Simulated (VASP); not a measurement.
Input of a VASP 6.6.1 run:

INCAR

```
SYSTEM = YbB2
PREC     = Accurate       ! precision mode
ENCUT    = 600            ! plane-wave cutoff, eV
EDIFF    = 1E-7           ! SCF threshold, eV
ISMEAR   = 0              ! smearing method
SIGMA    = 0.1            ! smearing width, eV
LREAL    = .FALSE.        ! projectors in reciprocal space
LASPH    = .TRUE.         ! aspherical terms in the spheres
NELM     = 100            ! most SCF steps
ALGO     = Normal         ! electronic algorithm
ISIF     = 4              ! what is computed and relaxed
LWAVE    = .FALSE.        ! write WAVECAR
LCHARG   = .FALSE.        ! write CHGCAR
GGA      = PE             ! functional
IBRION   = 2              ! ionic algorithm
NSW      = 50             ! ionic steps
EDIFFG   = -0.01          ! ionic threshold
```

Contents of KPOINTS:

```
Automatic mesh
0
G
  21 21 16
  0 0 0
```

Contents of POSCAR:

```
YbB2
1.0
    3.1333408509      0.0000000000      0.0000000000
   -1.5666704254      2.7135527756      0.0000000000
    0.0000000000      0.0000000000      3.7169331185
Yb B
1 2
Direct
    0.0000000000      0.0000000000      0.0000000000
    0.3333333333      0.6666666667      0.5000000000
    0.6666666667      0.3333333333      0.5000000000
```

Potentials or basis: VASP PAW PBE potentials, release 64 (Yb, B).

The run is started by

```bash
$ cat potpaw_PBE.64/Yb/POTCAR potpaw_PBE.64/B/POTCAR > POTCAR
$ mpirun -np 1 vasp_std > vasp.out
```

**Question.** Predict the band gap on the k mesh.

**Answer.** Zero (bands 15 and 16 overlap by 1.43 eV).

Final structure:
```xyz
3
Lattice="3.1333 0.0000 0.0000 -1.5667 2.7136 0.0000 0.0000 0.0000 3.7169" Properties=species:S:1:pos:R:3 pbc="T T T"
Yb    0.0000    0.0000    0.0000
B     0.0000    1.8090    1.8585
B     1.5667    0.9045    1.8585
```

Caveat: spin-orbit coupling is left out, which moves the levels of the heavy elements. Spin polarisation is off, so any magnetic state and its effect on volume and gap are missing.

Cost: the PBE cell relaxation behind this (3 atoms in its input) needed 8.4 min on one MPI rank of Intel Xeon 6975P-C (Granite Rapids). The host was shared, so the time is rough.
